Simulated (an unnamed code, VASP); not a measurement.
**One calculation of TaF3, two programs**

File INCAR:

```
SYSTEM = TaF3
PREC     = Accurate       ! precision mode
ENCUT    = 600            ! plane-wave cutoff, eV
EDIFF    = 1E-6           ! SCF threshold, eV
ISMEAR   = -1             ! smearing method
SIGMA    = 0.05           ! smearing width, eV
LREAL    = .FALSE.        ! projectors in reciprocal space
LASPH    = .TRUE.         ! aspherical terms in the spheres
NELM     = 150            ! most SCF steps
ALGO     = Normal         ! electronic algorithm
ISIF     = 3              ! what is computed and relaxed
LWAVE    = .FALSE.        ! write WAVECAR
LCHARG   = .FALSE.        ! write CHGCAR
LMAXMIX  = 4              ! l up to which the mixer works
LDAU     = .TRUE.         ! DFT+U
LDAUTYPE = 2            
LDAUL    = 2 -1           ! shell
LDAUU    = 2 0            ! U, eV
LDAUJ    = 0 0          
LDAUPRINT= 1            
GGA      = PE             ! functional
IBRION   = 2              ! ionic algorithm
NSW      = 60             ! ionic steps
EDIFFG   = -0.01          ! ionic threshold
```

KPOINTS

```
regular mesh
0
G
  7 7 7
  0 0 0
```

Contents of POSCAR:

```
TaF3
1.0
    3.9012000000      0.0000000000      0.0000000000
    0.0000000000      3.9012000000      0.0000000000
    0.0000000000      0.0000000000      3.9012000000
Ta F
1 3
Direct
    0.0000000000      0.0000000000      0.0000000000
    0.0000000000      0.0000000000      0.5000000000
    0.0000000000      0.5000000000      0.0000000000
    0.5000000000      0.0000000000      0.0000000000
```

Contents of input.yaml:

```yaml
crystal:
  lattice:
    - [3.9012, 0.0, 0.0]
    - [0.0, 3.9012, 0.0]
    - [0.0, 0.0, 3.9012]
  atoms:
    - { symbol: Ta, position: [0.0, 0.0, 0.0] }
    - { symbol: F, position: [0.0, 0.0, 0.5] }
    - { symbol: F, position: [0.0, 0.5, 0.0] }
    - { symbol: F, position: [0.5, 0.0, 0.0] }
hamiltonian:
  xc: pbe
  pseudopotentials: { kind: paw }
  hubbard: { sites: [{ species: Ta, l: d, u_eff: 2.0 }] }
kpoints:
  mp_grid: { grid: [7, 7, 7] }
scf:
  occupations: { method: fermi_dirac, width: 0.05 }
output:
  forces: true
  stress: true
  eigenvalues: true
relax:
  f_tol: 0.01
  max_steps: 40
  cell: { stress_tol: 0.05 }
```

Alike in both runs: task relaxation of cell and atoms; functional PBE; k mesh 7 × 7 × 7; occupations fermi-dirac, width 0.05 eV; no spin polarisation; Hubbard terms Ta d U = 2.0 eV.

|  | VASP | unnamed code |
| --- | --- | --- |
| version | VASP 6.6.1 | unnamed code |
| potentials or method | VASP PAW PBE potentials, release 64 (Ta_pv, F) | unnamed-code PAW |
| plane-wave cutoff (eV) | 600 | 420 |
| valence electrons in the cell | 32 | 34 |

|  | VASP | unnamed code | unnamed code less VASP |
| --- | --- | --- | --- |
| gap on the k mesh at the Fermi level, each at its own relaxed structure (eV) | none | none | - |
| relaxed volume (Å³/atom) | 17.86 | 17.70 | -0.162 |
| relaxed length of the cell vector where the two differ most in proportion (Å) | 4.149 | 4.137 | -0.0126 |

The programs project onto different local orbitals, so the same U acts differently, and such runs can settle in different states. A gap of «none» marks a metal or a gap that the smearing closes. VASP's potentials hold 32 valence electrons a cell and the unnamed code's 34, so a difference there can come from the potentials and not from the codes.

Neither program's run includes spin-orbit coupling. Noted on VASP's run: the volume moved by over 15 %. Noted on the unnamed code's run: the volume moved by over 15 %; the plane-wave basis is chosen anew once the cell has moved, so the energies of steps on either side of that aren't comparable.

How long it took:

|  | VASP | unnamed code |
| --- | --- | --- |
| wall time | not given | 14 s |
| run on | 1 core | 2 threads |
| processor | AMD EPYC 7R13 | Arm Neoverse V1 |
| launch command | `mpirun -np 1 vasp_std > vasp.out` | `dft run input.yaml --threads 2 --pin off --max-ram 5632MiB --backend cpu --events-out ev --progress --plain --runs-dir out` |

Each time is that of a single run on a shared host, so it is rough. The unnamed code's time covers its whole relaxation, of 10 steps. The unnamed code was a development build. These times show the scale of the cost.
